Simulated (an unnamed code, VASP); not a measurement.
# Re: VASP beside the unnamed code

```xyz
2
Lattice="-1.8299 1.5038 1.3412 1.5038 -1.8299 1.3412 3.3919 3.3919 -1.9386" Properties=species:S:1:pos:R:3 pbc="T T T"
Re   -1.6912    1.3651    1.3412
Re    0.5608    2.5050    0.3719
```

Alike in both runs: task single point; functional r2SCAN; k mesh 17 × 17 × 8; occupations fermi-dirac, width 0.1 eV; no spin polarisation.

|  | VASP | unnamed code |
| --- | --- | --- |
| version | VASP 6.6.1 | unnamed code |
| potentials or method | VASP PAW PBE potentials, release 64 (Re) | plane waves (500 eV) with PAW, scalar-relativistic |
| plane-wave cutoff (eV) | 520 | 500 |
| valence electrons in the cell | 14 | 30 |

The unnamed code gave:

| Property | Result |
| --- | --- |
| pressure (GPa) | 17.4 |
| traceless stress, the component that is largest in VASP (GPa) | -0.14 |

Problem. What did VASP give for the same quantities?

Solution. Pressure (GPa): 17.8; traceless stress, the component that is largest in VASP (GPa): -0.11.

VASP's potentials were made for PBE, not for r2SCAN. VASP's potentials hold 14 valence electrons a cell and the unnamed code's 30, so a difference there can come from the potentials and not from the codes.

Spin-orbit coupling is off throughout.

How long it took:

- unnamed code: 72 s of wall time on 1 thread of an Intel Xeon Platinum 8259CL (Skylake/Cascade Lake), started by `dft run input.yaml --threads 1 --pin off --max-ram 3584MiB --backend cpu --events-out ev --progress --plain --runs-dir out`.

Each time is that of a single run on a shared host, so it is rough. A run may also have computed things that aren't shown. The unnamed code was a development build.
